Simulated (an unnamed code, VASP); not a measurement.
## AlAs in VASP and in the unnamed code

```
As Al
1.0
     0.00000    2.83040    2.83040
     2.83040    0.00000    2.83040
     2.83040    2.83040    0.00000
As Al
1 1
Direct
  0.75000 0.75000 0.75000
  0.00000 0.00000 0.00000
```

Alike in both runs: functional r2SCAN50; k mesh 4 × 4 × 4; occupations fermi-dirac, width 0.05 eV; no spin polarisation.

```csv
,VASP,unnamed code
version,VASP 6.6.1,unnamed code
potentials or method,"VASP PAW PBE potentials, release 64 (As_d, Al)",unnamed-code PAW
plane-wave cutoff (eV),440,500
valence electrons in the cell,18,18
task,single point,band structure
```

The unnamed code gave:

```
gap on the k mesh at the Fermi level (eV) : 4.20
least direct gap on the mesh (eV)         : 5.37
```

Problem. Which values does VASP return?

Solution. gap on the k mesh at the Fermi level (eV): 4.27; least direct gap on the mesh (eV): 5.32.

VASP's potentials were made for PBE, not for r2SCAN50.

The k mesh is coarse, so the values compare programs but aren't converged.

Run times:

- unnamed code: 149 s of wall time on 2 threads of an Intel Xeon at 2.7 GHz, started by `dft run input.yaml --threads 2 --pin off --max-ram 5632MiB --backend cpu --events-out ev --progress --plain --runs-dir out`.

Each time is that of a single run on a host shared with other jobs, which can slow it. A run may also have computed things that aren't shown. The unnamed code was a development build. These times show the scale of the cost.
